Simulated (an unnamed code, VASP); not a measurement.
## In in VASP and in the unnamed code

```
In
1.0
     5.09013    0.00000    0.00000
    -2.54506    4.40818    0.00000
     0.00000    0.00000    3.14867
In
3
Direct
  0.00000 0.00000 0.00000
  0.33333 0.66667 0.50000
  0.66667 0.33333 0.50000
```

Alike in both runs: task single point; functional r2SCAN; k mesh 8 × 8 × 11; occupations fermi-dirac, width 0.1 eV; no spin polarisation.

```csv
,VASP,unnamed code
version,VASP 6.6.1,unnamed code
potentials or method,"VASP PAW PBE potentials, release 64 (In_d)","plane waves (500 eV) with PAW, scalar-relativistic"
plane-wave cutoff (eV),520,500
valence electrons in the cell,39,39
```

The unnamed code gave:

| Property | Result |
| --- | --- |
| pressure (GPa) | 7.1 |
| traceless stress, the component that is largest in VASP (GPa) | -0.34 |

Which values does VASP return?

Pressure (GPa): 7.2; traceless stress, the component that is largest in VASP (GPa): -0.34.

VASP's potentials were made for PBE, not for r2SCAN. The functional is the same, so the differences come from potentials, cutoffs and numerics.

Cost of the runs:

- unnamed code: 19 s of wall time on 1 thread of an Intel Xeon Platinum 8259CL (Skylake/Cascade Lake), started by `dft run input.yaml --threads 1 --pin off --max-ram 3584MiB --backend cpu --events-out ev --progress --plain --runs-dir out`.

Each time is that of a single run on a host shared with other jobs, which can slow it. A run may also have computed things that aren't shown. The unnamed code was a development build.
